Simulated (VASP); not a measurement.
A run of VASP 6.6.1 is set up as follows.

The input INCAR:

```
SYSTEM = As3P2
PREC = Accurate
ENCUT = 520
EDIFF = 1E-6
ISMEAR = 0
SIGMA = 0.1
LREAL = .False.
LASPH = .True.
NELM = 100
ALGO = Fast
ISIF = 2
LWAVE = .False.
LCHARG = .False.
GGA = PE
NBANDS = 36
```

KPOINTS

```
regular mesh
0
Gamma
  6 6 6
  0 0 0
```

Contents of POSCAR:

```
As3P2
1.0
    3.1878472808      1.8405044857      5.8017293982
   -3.1878472808      1.8405044857      5.8017293982
    0.0000000000     -3.6810089714      5.8017293982
P As
4 6
Direct
    0.3470219107      0.3470219107      0.3470219107
    0.1529780893      0.1529780893      0.1529780893
    0.6529780893      0.6529780893      0.6529780893
    0.8470219107      0.8470219107      0.8470219107
    0.5438643621      0.9561356379      0.2500000000
    0.2500000000      0.5438643621      0.9561356379
    0.9561356379      0.2500000000      0.5438643621
    0.4561356379      0.0438643621      0.7500000000
    0.7500000000      0.4561356379      0.0438643621
    0.0438643621      0.7500000000      0.4561356379
```

Potentials or basis: VASP PAW PBE potentials, release 64 (P, As).

Launch:

```bash
$ cat potpaw_PBE.64/P/POTCAR potpaw_PBE.64/As/POTCAR > POTCAR
$ mpirun -np 1 vasp_std > vasp.out
```

**Question.** Predict the band gap on the k mesh.

**Answer.** Zero (bands 25 and 26 overlap by 0.72 eV).

**Question.** Predict the pressure.

**Answer.** 0.1 GPa.

**Question.** What does it give for the largest force?

**Answer.** 0.006 eV/Å.

Forces on the atoms (eV/Å):
```
P    0.000  0.000  0.006
P    0.000  0.000 -0.006
P    0.000  0.000 -0.006
P    0.000  0.000  0.006
As   0.002  0.000  0.000
As  -0.001  0.002  0.000
As  -0.001 -0.002  0.000
As  -0.002  0.000  0.000
As   0.001 -0.002  0.000
As   0.001  0.002  0.000
```

Run time: the PBE single point behind this (10 atoms in its input) needed 4.7 min of wall time on one MPI rank of virtual AMD Turin. The host was shared with other jobs.
